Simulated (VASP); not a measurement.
A run of VASP 6.6.1:

Contents of INCAR:

```
PREC = Accurate
ENCUT = 500
EDIFF = 1E-6
ISMEAR = 0
SIGMA = 0.1
LREAL = False
LASPH = True
NELM = 120
ALGO = Normal
ISIF = 2
LWAVE = False
LCHARG = False
GGA = PE
NBANDS = 42
GGA_COMPAT = False
```

File KPOINTS:

```
Automatic mesh
0
Gamma
  6 6 1
```

Contents of POSCAR:

```
Sc2SiS
1.0
    3.1190064800      0.0000000000      0.0000000000
   -1.5595032400      2.7011388500      0.0000000000
    0.0000000000      0.0000000000     16.5775595100
Sc Si S
4 2 2
Direct
    0.0000000000      0.0000000000      0.1639884600
    0.0000000000      0.0000000000      0.6639884600
    0.0000000000      0.0000000000      0.3360115400
    0.0000000000      0.0000000000      0.8360115400
    0.6666666700      0.3333333300      0.7500000000
    0.3333333300      0.6666666700      0.2500000000
    0.0000000000      0.0000000000      0.0000000000
    0.0000000000      0.0000000000      0.5000000000
```

Potentials or basis: VASP PAW PBE potentials, release 64 (Sc_sv, Si, S).

Launch:

```bash
$ cat potpaw_PBE.64/Sc_sv/POTCAR potpaw_PBE.64/Si/POTCAR potpaw_PBE.64/S/POTCAR > POTCAR
$ mpirun -np 1 vasp_std > vasp.out
```

Hardware: 1 thread of Intel Xeon 8481C (shared host).

Question: How long does it take, and how much memory?

Answer: It took 57 s on 1 thread of Intel Xeon 8481C (shared host), peak memory 0.26 GiB. Counts: scf iterations 15, k points 7.
